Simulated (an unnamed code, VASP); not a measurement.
## Two plane-wave programs on MgSe

Contents of INCAR:

```
PREC = Accurate
ENCUT = 600
EDIFF = 1E-6
ISMEAR = 0
SIGMA = 0.01
LREAL = False
LASPH = True
NELM = 120
ALGO = Normal
ISIF = 2
LWAVE = False
LCHARG = False
GGA = PE
NBANDS = 11
GGA_COMPAT = False
```

Contents of KPOINTS:

```
regular mesh
0
Gamma
  4 4 4
```

The input POSCAR:

```
MgSe
1.0
    0.0000000000      2.9689276942      2.9689276942
    2.9689276942      0.0000000000      2.9689276942
    2.9689276942      2.9689276942      0.0000000000
Mg Se
1 1
Direct
    0.0000000000      0.0000000000      0.0000000000
    0.2500000000      0.2500000000      0.2500000000
```

Input for the unnamed code:

```yaml
crystal:
  lattice:
    - [0.0, 2.9689276942, 2.9689276942]
    - [2.9689276942, 0.0, 2.9689276942]
    - [2.9689276942, 2.9689276942, 0.0]
  atoms:
    - { symbol: Mg, position: [0.0, 0.0, 0.0] }
    - { symbol: Se, position: [0.25, 0.25, 0.25] }
basis:
  ecutwfc: 610
kpoints:
  mp_grid: { grid: [4, 4, 4] }
hamiltonian:
  xc: pbe
scf:
  occupations: { method: fixed }
  lower_state_search: "off"
output:
  forces: true
  stress: true
  eigenvalues: true
```

Alike in both runs: task single point; functional PBE; k mesh 4 × 4 × 4; no spin polarisation.

|  | VASP | unnamed code |
| --- | --- | --- |
| version | VASP 6.6.1 | unnamed code |
| potentials or method | VASP PAW PBE potentials, release 64 (Mg, Se), cutoff 600 eV | scalar-relativistic, plane waves, PAW |
| occupations | gaussian, width 0.01 eV | fixed |
| valence electrons in the cell | 8 | 26 |

```tsv
	VASP	unnamed code	unnamed code less VASP
gap on the k mesh at the Fermi level (eV)	2.65	2.66	+0.007
least direct gap on the mesh (eV)	2.65	2.66	+0.007
pressure (GPa)	1.4	1.5	+0.04
```

VASP's potentials hold 8 valence electrons a cell and the unnamed code's 26, so a difference there can come from the potentials and not from the codes.

The k mesh is coarse, so the values compare programs but aren't converged.

Time and hardware:

- unnamed code: 3.3 s of wall time on 1 thread (processor not recorded), started by `dft run input.yaml --threads 1 --pin off --max-ram 1331MiB --backend cpu --events-out ev --progress --plain --runs-dir out`.

Each run was timed once on a shared host, so it is rough. A run may also have computed things that aren't shown. The unnamed code was a development build. These times show the scale of the cost.
